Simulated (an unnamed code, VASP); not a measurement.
# Two plane-wave programs on Ir

The input INCAR:

```
PREC = Accurate
ENCUT = 520
EDIFF = 1E-6
ISMEAR = 1
SIGMA = 0.1
LREAL = False
LASPH = True
NELM = 100
ALGO = Normal
ISIF = 2
LWAVE = False
LCHARG = False
GGA = CA
NBANDS = 16
```

The input KPOINTS:

```
regular mesh
0
Gamma
  14 14 8
```

Contents of POSCAR:

```
Ir
1.0
    2.7513780000     -0.0137568900      0.0000000000
   -1.3876028150      2.3896414450      0.0000000000
    0.0000000000      0.0000000000      4.4622900000
Ir
2
Direct
    0.6666666667      0.3333333333      0.7500000000
    0.3333333333      0.6666666667      0.2500000000
```

Input for the unnamed code:

```yaml
crystal:
  lattice:
    - [2.751378, -0.013756889999999999, 0.0]
    - [-1.387602815, 2.389641445, 0.0]
    - [0.0, 0.0, 4.46229]
  atoms:
    - { symbol: Ir, position: [0.6666666666666666, 0.3333333333333333, 0.75] }
    - { symbol: Ir, position: [0.3333333333333333, 0.6666666666666666, 0.25] }
basis:
  ecutwfc: 510.0
kpoints:
  mp_grid:
    grid: [14, 14, 8]
hamiltonian:
  xc: lda
scf:
  occupations:
    method: cold
    width: 0.1
output:
  stress: true
```

Alike in both runs: task single point; functional LDA; k mesh 14 × 14 × 8; no spin polarisation.

|  | VASP | unnamed code |
| --- | --- | --- |
| version | VASP 6.6.1 | unnamed code |
| potentials or method | VASP PAW LDA potentials, release 64 (Ir), cutoff 520 eV | plane waves, PAW |
| occupations | methfessel-paxton of order 1, width 0.1 eV | cold, width 0.1 eV |
| valence electrons in the cell | 18 | 34 |

```tsv
	VASP	unnamed code	unnamed code less VASP
pressure (GPa)	-15.9	-17.9	-2.05
traceless stress, the component that is largest in VASP (GPa)	1.95	1.94	-0.005
```

LDA's correlation is that of Perdew and Zunger in VASP and of Perdew and Wang (1992) in the unnamed code. VASP's potentials hold 18 valence electrons a cell and the unnamed code's 34, so a difference there can come from the potentials and not from the codes.

Neither program's run includes spin-orbit coupling.
